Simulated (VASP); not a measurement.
# AlW17S35 (a cell with a defect) in VASP: notebook

Runs on AlW17S35 (a cell with a defect). Level: PBE. Tasks: single point.

Everything below comes from runs of VASP 6.6.1. Logs are shortened: lines on timing, memory, paths and dates and some standing lists are left out, and cuts for length are marked.

### 1 The cell of the first run

The cell holds a defect, 53 atoms: a = 9.381 Å, b = 9.381 Å, c = 12.165 Å, α = 90.00°, β = 90.00°, γ = 120.00°.

### 2 Single point, PBE

The input, INCAR:

```
PREC     = Accurate       # precision mode
ENCUT    = 400            # plane-wave cutoff, eV
EDIFF    = 1E-6           # SCF threshold, eV
ISMEAR   = 0              # smearing method
SIGMA    = 0.01           # smearing width, eV
LREAL    = Auto         
LASPH    = T              # aspherical terms in the spheres
NELM     = 120            # most SCF steps
ALGO     = Normal         # electronic algorithm
ISIF     = 2              # what is computed and relaxed
LWAVE    = F              # write WAVECAR
LCHARG   = F              # write CHGCAR
GGA      = PE             # functional
NBANDS   = 258            # bands
NELECT   = 452.0        
GGA_COMPAT= F
```

The input, KPOINTS:

```
Automatic mesh
0
Gamma
  1 1 1
  0.25 0.25 0.25
```

The input, POSCAR:

```
AlW17S35
1.0
    9.3812494643     -0.0000000850      0.0000000000
   -4.6906246585      8.1244003979      0.0000000000
    0.0000000000      0.0000000000     12.1647637133
W S Al
17 35 1
Direct
    0.1111111083      0.2222222200      0.2500000000
    0.2222222183      0.1111111100      0.7500000000
    0.1111111133      0.5555555600      0.2500000000
    0.2222222183      0.4444444400      0.7500000000
    0.1111111133      0.8888888900      0.2500000000
    0.2222222233      0.7777777800      0.7500000000
    0.4444444433      0.2222222200      0.2500000000
    0.5555555583      0.1111111100      0.7500000000
    0.4444444433      0.5555555600      0.2500000000
    0.4444444433      0.8888888900      0.2500000000
    0.5555555583      0.7777777800      0.7500000000
    0.7777777783      0.2222222200      0.2500000000
    0.8888888883      0.1111111100      0.7500000000
    0.7777777833      0.5555555600      0.2500000000
    0.8888888883      0.4444444400      0.7500000000
    0.7777777783      0.8888888900      0.2500000000
    0.8888888883      0.7777777800      0.7500000000
    0.1111111083      0.2222222200      0.6215924400
    0.2222222183      0.1111111100      0.1215924400
    0.1111111083      0.2222222200      0.8784075600
    0.2222222183      0.1111111100      0.3784075600
    0.1111111133      0.5555555600      0.6215924400
    0.2222222183      0.4444444400      0.1215924400
    0.1111111133      0.5555555600      0.8784075600
    0.2222222183      0.4444444400      0.3784075600
    0.1111111133      0.8888888900      0.6215924400
    0.2222222233      0.7777777800      0.1215924400
    0.1111111133      0.8888888900      0.8784075600
    0.2222222233      0.7777777800      0.3784075600
    0.5555555583      0.1111111100      0.1215924400
    0.4444444433      0.2222222200      0.8784075600
    0.5555555583      0.1111111100      0.3784075600
    0.4444444433      0.5555555600      0.6215924400
    0.5555555533      0.4444444400      0.1215924400
    0.4444444433      0.5555555600      0.8784075600
    0.5555555533      0.4444444400      0.3784075600
    0.4444444433      0.8888888900      0.6215924400
    0.5555555583      0.7777777800      0.1215924400
    0.4444444433      0.8888888900      0.8784075600
    0.5555555583      0.7777777800      0.3784075600
    0.7777777783      0.2222222200      0.6215924400
    0.8888888883      0.1111111100      0.1215924400
    0.7777777783      0.2222222200      0.8784075600
    0.8888888883      0.1111111100      0.3784075600
    0.7777777833      0.5555555600      0.6215924400
    0.8888888883      0.4444444400      0.1215924400
    0.7777777833      0.5555555600      0.8784075600
    0.8888888883      0.4444444400      0.3784075600
    0.7777777783      0.8888888900      0.6215924400
    0.8888888883      0.7777777800      0.1215924400
    0.7777777783      0.8888888900      0.8784075600
    0.8888888883      0.7777777800      0.3784075600
    0.5555555533      0.4444444400      0.7500000000
```

Potentials or basis: VASP PAW PBE potentials, release 64 (W_sv, S, Al).

Launch:

```
> cat potpaw_PBE.64/W_sv/POTCAR potpaw_PBE.64/S/POTCAR potpaw_PBE.64/Al/POTCAR > POTCAR
> mpirun -np 1 vasp_std > vasp.out
```

OUTCAR:

```text
PREC = Accurate
   ENCUT = 400
   EDIFF = 1E-6
   ISMEAR = 0
   LREAL = Auto
   LASPH = T
   NELM = 120
   ISIF = 2
   GGA = PE
   NELECT = 452.0

 ion  position               nearest neighbor table
   1  0.111  0.222  0.250-  19 2.39  21 2.39  42 2.39  44 2.39  23 2.39  25 2.39  12 3.13  16 3.13
                             5 3.13   7 3.13   3 3.13   9 3.13
   2  0.222  0.111  0.750-  18 2.39  20 2.39  26 2.39  28 2.39  31 2.39  13 3.13   4 3.13  17 3.13
                             6 3.13  53 3.13   8 3.13
   3  0.111  0.556  0.250-  27 2.39  29 2.39  23 2.39  25 2.39  46 2.39  48 2.39  14 3.13   9 3.13
                             5 3.13  10 3.13   1 3.13  12 3.13
   4  0.222  0.444  0.750-  18 2.39  20 2.39  22 2.39  24 2.39  33 2.39  35 2.39  15 3.13   2 3.13
                            13 3.13  53 3.13   6 3.13  11 3.13
   5  0.111  0.889  0.250-  27 2.39  29 2.39  19 2.39  21 2.39  50 2.39  52 2.39  10 3.13   3 3.13
                            14 3.13   7 3.13   1 3.13  16 3.13
   6  0.222  0.778  0.750-  26 2.39  28 2.39  37 2.39  39 2.39  22 2.39  24 2.39   2 3.13   8 3.13
                            11 3.13  17 3.13   4 3.13  15 3.13
   7  0.444  0.222  0.250-  34 2.39  36 2.39  30 2.39  32 2.39  19 2.39  21 2.39  10 3.13   5 3.13
                             1 3.13  12 3.13   9 3.13  14 3.13
   8  0.556  0.111  0.750-  41 2.39  43 2.39  37 2.39  39 2.39  31 2.39  13 3.13  11 3.13  15 3.13
                            53 3.13   6 3.13   2 3.13
   9  0.444  0.556  0.250-  38 2.39  40 2.39  23 2.39  25 2.39  34 2.39  36 2.39   3 3.13  10 3.13
[... 50 lines left out ...]
  51  0.778  0.889  0.878-  17 2.39  11 2.39  13 2.39
  52  0.889  0.778  0.378-  16 2.39  14 2.39   5 2.39
  53  0.556  0.444  0.750-  31 2.39  33 2.39  35 2.39  45 2.39  47 2.39   8 3.13   2 3.13  15 3.13
                             4 3.13  11 3.13  17 3.13

  LATTYP: Found a hexagonal cell.
 ALAT       =     9.3812494643
 C/A-ratio  =     1.2967103966

  Lattice vectors:

 A1 = (   9.3812494643,  -0.0000000850,   0.0000000000)
 A2 = (  -4.6906246585,   8.1244003979,   0.0000000000)
 A3 = (   0.0000000000,   0.0000000000,  12.1647637133)

Analysis of symmetry for initial positions (statically):
=====================================================================
 Subroutine PRICEL returns:
 Original cell was already a primitive cell.

 Routine SETGRP: Setting up the symmetry group for a
 hexagonal supercell.

 Subroutine GETGRP returns: Found  2 space group operations
 (whereof  1 operations were pure point group operations)
 out of a pool of 24 trial point group operations.

The static configuration has the point symmetry C_1 .
 The point group associated with its full space group is C_1h.

Analysis of symmetry for dynamics (positions and initial velocities):
=====================================================================
 Subroutine PRICEL returns:
 Original cell was already a primitive cell.

 Routine SETGRP: Setting up the symmetry group for a
 hexagonal supercell.

 Subroutine GETGRP returns: Found  2 space group operations
 (whereof  1 operations were pure point group operations)
 out of a pool of 24 trial point group operations.

The dynamic configuration has the point symmetry C_1 .
 The point group associated with its full space group is C_1h.

 Subroutine INISYM returns: Found  2 space group operations
 (whereof  1 operations are pure point group operations),
 and found     1 'primitive' translations

----------------------------------------------------------------------------------------

                                     Primitive cell

  volume of cell :     927.1621

  direct lattice vectors                    reciprocal lattice vectors
     9.381249464 -0.000000085  0.000000000     0.106595610  0.061543003  0.000000000
    -4.690624658  8.124400398  0.000000000     0.000000001  0.123086007  0.000000000
     0.000000000  0.000000000 12.164763713     0.000000000  0.000000000  0.082204638

  length of vectors
     9.381249464  9.381249464 12.164763713     0.123086007  0.123086007  0.082204638

  position of ions in fractional coordinates (direct lattice)
     0.111111108  0.222222220  0.250000000
     0.222222218  0.111111110  0.750000000
     0.111111113  0.555555560  0.250000000
[... 118 lines left out ...]
     0.106595610  0.061543003  0.000000000     1.000000000 -0.000000000  0.000000000
     0.000000001  0.123086007  0.000000000     0.000000000  1.000000000  0.000000000
     0.000000000  0.000000000  0.082204638     0.000000000  0.000000000  1.000000000

  Length of vectors
     0.123086007  0.123086007  0.082204638

  Shift w.r.t. Gamma in fractional coordinates (k-lattice)
     0.250000000  0.250000000  0.250000000

 Subroutine IBZKPT returns following result:
 ===========================================

 Found      3 irreducible k-points:

 Following reciprocal coordinates:
            Coordinates               Weight
  0.250000  0.250000  0.250000      4.000000
  0.500000  0.250000  0.250000      4.000000
 -0.250000 -0.250000  0.250000      4.000000
   k-points           NKPTS =      3   k-points in BZ     NKDIM =      3   number of bands    NBANDS=    258
   number of dos      NEDOS =    301   number of ions     NIONS =     53
   total plane-waves  NPLWV = 327680
   dimension x,y,z NGX =    64 NGY =   64 NGZ =   80
   dimension x,y,z NGXF=   128 NGYF=  128 NGZF=  160
   ions per type =              17  35   1
   NGX,Y,Z   is equivalent  to a cutoff of  11.34, 11.34, 10.93 a.u.
   NGXF,Y,Z  is equivalent  to a cutoff of  22.68, 22.68, 21.87 a.u.
 SYSTEM =  unknown system
   PREC   = accura    normal or accurate (medium, high low for compatibility)
   ISTART =      0    job   : 0-new  1-cont  2-samecut
   ICHARG =      2    charge: 1-file 2-atom 10-const
   ISPIN  =      1    spin polarized calculation?
   LNONCOLLINEAR =      F non collinear calculations
   LSORBIT =      F    spin-orbit coupling
   LASPH  =      T    aspherical Exc in radial PAW
   ENCUT  =  400.0 eV  29.40 Ry    5.42 a.u.  15.30 15.30 19.84*2*pi/ulx,y,z
   NELM   =    120;   NELMIN=  2; NELMDL= -5     # of ELM steps
   EDIFF  = 0.1E-05   stopping-criterion for ELM
   LREAL  =      T    real-space projection
   EDIFFG = 0.1E-04   stopping-criterion for IOM
   NSW    =      0    number of steps for IOM
   IBRION =     -1    ionic relax: 0-MD 1-quasi-New 2-CG
   NFREE  =      0    steps in history (QN), initial steepest desc. (CG)
   ISIF   =      2    stress and relaxation
   ISYM   =      2    0-nonsym 1-usesym 2-fastsym
   POTIM  = 0.5000    time-step for ionic-motion
   TEBEG  =    0.0;   TEEND  =   0.0 temperature during run
   PSTRESS=    0.0 pullay stress
   NELECT =     452.0000    total number of electrons
   NUPDOWN=      -1.0000    fix difference up-down
   EMIN   =  10.00;   EMAX   =-10.00  energy-range for DOS
   EFERMI =   0.00;   METHOD = LEGACY
   ISMEAR =     0;   SIGMA  =   0.01  broadening in eV -4-tet -1-fermi 0-gaus
   EFERMI_NEDOS =   21; number of points for ismear=-14 and -15
   IALGO  =     38    algorithm
   IMIX   =      4    mixing-type and parameters
     AMIX     =   0.40;   BMIX     =  1.00
     AMIX_MAG =   1.60;   BMIX_MAG =  1.00
  volume/ion in A,a.u.               =      17.49       118.05
  Fermi-wavevector in a.u.,A,eV,Ry     =   1.288454  2.434826 22.587235  1.660115
  Thomas-Fermi vector in A             =   2.420407
   LORBIT       =      0    0 simple, 1 ext, 2 COOP (PROOUT), +10 PAW based schemes
   GGA     = PE    functional components
   LHFCALC =     F    Hartree Fock is set to
   AEXX    =    0.0000 exact exchange contribution
   IVDW    =     0    specifies the selected vdW correction
   LEPSILON=     F    determine dielectric tensor
   LRPA    =     F    only Hartree local field effects (RPA)
 non-spin polarized calculation
 Gauss-broadening in eV      SIGMA  =   0.01
  energy-cutoff  :      400.00
  volume of cell :      927.16
 maximum number of plane-waves:     16845
 NGX is ok and might be reduce to    64

 number of electron     451.9999913 magnetization

 Free energy of the ion-electron system (eV)
  ---------------------------------------------------
  ext. energy  EPLUGINS =         0.00000000
  ---------------------------------------------------
  free energy    TOTEN  =      -398.36562539 eV

  energy without entropy =     -398.36562539  energy(sigma->0) =     -398.36562539

 E-fermi :   7.7094     XC(G=0): -10.9883

 val. band max:        7.5173438024   @ k =   0.5000   0.2500   0.2500
 cond. band min:       7.8672685163   @ k =   0.2500   0.2500   0.2500
 fundamental gap:      0.3499247139
 Fermi energy:         7.7093580695

 k-point     1 :       0.2500    0.2500    0.2500
  band No.  band energies     occupation
      1     -67.1921      2.00000
      2     -67.1874      2.00000
      3     -67.1867      2.00000
      4     -67.1786      2.00000
      5     -67.1774      2.00000
      6     -67.1742      2.00000
[... 712 lines left out ...]
    237       9.4687      0.00000
    238       9.5308      0.00000
 [bands above 238 left out]

------------------------ aborting loop because EDIFF is reached ----------------------------------------

  FORCE on cell =-STRESS in cart. coord.  units (eV):
  Direction    XX          YY          ZZ          XY          YZ          ZX
  --------------------------------------------------------------------------------------
  -------------------------------------------------------------------------------------
  Total       58.0572099     55.0562144     58.5415798     -0.0000000      1.9690337      0.0000000
  in kB      100.3254379     95.1395844    101.1624507     -0.0000000      3.4025778      0.0000000
  external PRESSURE =      98.8758243 kB  Pullay stress =       0.0000000 kB

 VOLUME and BASIS-vectors are now :
 -----------------------------------------------------------------------------
  energy-cutoff  :      400.00
  volume of cell :      927.16
      direct lattice vectors                 reciprocal lattice vectors
     9.381249464 -0.000000085  0.000000000     0.106595610  0.061543003  0.000000000
    -4.690624658  8.124400398  0.000000000     0.000000001  0.123086007  0.000000000
     0.000000000  0.000000000 12.164763713     0.000000000  0.000000000  0.082204638

 POSITION                                       TOTAL-FORCE (eV/Angst)
 -----------------------------------------------------------------------------------
      0.00000      1.80542      3.04119         0.002606      0.009445      0.017747
      1.56354      0.90271      9.12357         0.694737     -0.339116      0.491998
     -1.56354      4.51356      3.04119        -0.000000     -0.008624      0.007296
      0.00000      3.61084      9.12357        -0.656886     -0.267435      0.252467
     -3.12708      7.22169      3.04119         0.001259     -0.004107      0.002655
     -1.56354      6.31898      9.12357         0.000000      0.284549     -0.167043
[... 45 lines left out ...]
      4.69062      6.31898      4.60324         0.004212      0.000644      0.620656
      3.12708      3.61084      9.12357         0.000000      0.219476      0.339912
 -----------------------------------------------------------------------------------
    total drift:                                0.000020      0.000864      0.000010

  FREE ENERGIE OF THE ION-ELECTRON SYSTEM (eV)
  ---------------------------------------------------
  free  energy   TOTEN  =      -398.3656253915 eV

  energy  without entropy=     -398.3656253915  energy(sigma->0) =     -398.36562539
```

Wall time 28 min (1 thread of Intel Xeon 8259CL, shared host); peak memory 0.87 GiB.

What came out:

| Item | Value |
| --- | --- |
| Free energy | -398.3656 eV |
| Largest force | 0.919 eV/Å |

Forces on the atoms (eV/Å):
```
W    0.003  0.009  0.018
W    0.695 -0.339  0.492
W    0.000 -0.009  0.007
W   -0.657 -0.267  0.252
W    0.001 -0.004  0.003
W    0.000  0.285 -0.167
W    0.000  0.009 -0.024
W   -0.695 -0.339  0.492
W   -0.006 -0.005  0.005
W   -0.001 -0.004  0.003
W   -0.506  0.181 -0.137
W   -0.003  0.009  0.018
W    0.000 -0.076  0.280
W    0.006 -0.005  0.005
W    0.657 -0.267  0.252
W    0.000 -0.006  0.019
W    0.506  0.181 -0.137
S    0.621  0.004 -0.678
S    0.014  0.007 -0.628
S    0.089  0.016  0.403
S    0.020  0.010  0.639
S    0.000 -0.025 -0.635
S    0.009  0.006 -0.625
S    0.000  0.000  0.441
S    0.006 -0.006  0.610
S    0.320  0.385 -0.577
S    0.000 -0.004 -0.623
S   -0.096  0.371  0.374
S    0.000  0.015  0.642
S   -0.014  0.007 -0.628
S    0.000 -0.187 -0.660
S   -0.020  0.010  0.639
S    0.288 -0.495 -0.060
S    0.000  0.003 -0.588
S   -0.048  0.121  0.184
S    0.000 -0.040  0.630
S   -0.320  0.385 -0.577
S    0.007 -0.007 -0.622
S    0.096  0.371  0.374
S   -0.004  0.001  0.621
S   -0.621  0.004 -0.678
S    0.000 -0.006 -0.605
S   -0.089  0.016  0.403
S    0.000 -0.005  0.603
S   -0.288 -0.495 -0.060
S   -0.009  0.006 -0.625
S    0.048  0.121  0.184
S   -0.006 -0.006  0.610
S    0.000 -0.078 -0.584
S   -0.007 -0.007 -0.622
S    0.000 -0.071  0.383
S    0.004  0.001  0.621
Al   0.000  0.219  0.340
```

Levels at points of the mesh, in eV from the Fermi level:
```tsv
k point	band 224	band 225	band 226	band 227	band 228	band 229
(0.25, 0.25, 0.25)	-0.52	-0.37	-0.21	0.16	1.02	1.17
```

Caveat: the cell carries a net charge on a neutralising background, which shifts energy and pressure; the cell is charged against a uniform background, so pressure and absolute levels hang on convention; spin-orbit coupling is left out, which moves the levels of the heavy elements.

### 3 Single point, PBE

The input, INCAR:

```
PREC = Accurate ; ENCUT = 400
EDIFF = 1E-6 ; ISMEAR = 0
SIGMA = 0.01 ; LREAL = Auto
LASPH = T ; NELM = 120
ALGO = Normal ; ISIF = 2
LWAVE = F ; LCHARG = T
GGA = PE ; LELF = T
LVHAR = T ; NBANDS = 258
NELECT = 450.0 ; GGA_COMPAT = F
```

KPOINTS is that of step 2.

POSCAR is that of step 2.

Potentials or basis: VASP PAW PBE potentials, release 64 (W_sv, S, Al).

Launch:

```
> cat potpaw_PBE.64/W_sv/POTCAR potpaw_PBE.64/S/POTCAR potpaw_PBE.64/Al/POTCAR > POTCAR
> mpirun -np 1 vasp_std > vasp.out
```

Wall time 28 min (1 thread of Intel Xeon 8259CL, shared host); peak memory 0.87 GiB.

Results (log left out):

```
Free energy   : -412.9036 eV
Largest force : 1.031 eV/Å
```

Forces on the atoms (eV/Å):
```
W   -0.002  0.005 -0.007
W    0.745 -0.614  0.362
W    0.000 -0.010 -0.005
W   -0.357  0.375  0.303
W    0.022 -0.008 -0.014
W    0.000  0.213 -0.171
W    0.000  0.011 -0.018
W   -0.745 -0.614  0.362
W    0.018  0.001  0.001
W   -0.022 -0.008 -0.014
W   -0.058  0.267 -0.195
W    0.002  0.005 -0.007
W    0.000 -0.064  0.240
W   -0.018  0.001  0.001
W    0.357  0.375  0.303
W    0.000 -0.006 -0.004
W    0.058  0.267 -0.195
S    0.617 -0.109 -0.715
S    0.029  0.004 -0.579
S    0.101 -0.055  0.472
S    0.030  0.006  0.599
S    0.000 -0.141 -0.593
S   -0.002  0.016 -0.571
S    0.000 -0.075  0.389
S   -0.006  0.005  0.566
S    0.320  0.427 -0.520
S    0.000  0.002 -0.513
S   -0.098  0.457  0.413
S    0.000  0.008  0.548
S   -0.029  0.004 -0.579
S    0.000 -0.151 -0.447
S   -0.030  0.006  0.599
S    0.280 -0.725 -0.164
S    0.000  0.002 -0.527
S   -0.101 -0.139  0.269
S    0.000 -0.046  0.586
S   -0.320  0.427 -0.520
S   -0.006 -0.008 -0.569
S    0.098  0.457  0.413
S   -0.015 -0.002  0.573
S   -0.617 -0.109 -0.715
S    0.000  0.006 -0.529
S   -0.101 -0.055  0.472
S    0.000  0.006  0.548
S   -0.280 -0.725 -0.164
S    0.002  0.016 -0.571
S    0.101 -0.139  0.269
S    0.006  0.005  0.566
S    0.000 -0.001 -0.654
S    0.006 -0.008 -0.569
S    0.000  0.044  0.498
S    0.015 -0.002  0.573
Al   0.000  0.400  0.208
```

Levels at points of the mesh, in eV from the Fermi level:
```tsv
k point	band 221	band 222	band 223	band 224	band 225	band 226	band 227	band 228	band 229	band 230
(0.25, 0.25, 0.25)	-0.58	-0.44	-0.31	-0.14	-0.06	0.05	0.45	1.33	1.86	1.95
```

Caveat: the cell carries a net charge on a neutralising background, which shifts energy and pressure; the cell is charged against a uniform background, so pressure and absolute levels hang on convention; spin-orbit coupling is left out, which moves the levels of the heavy elements.
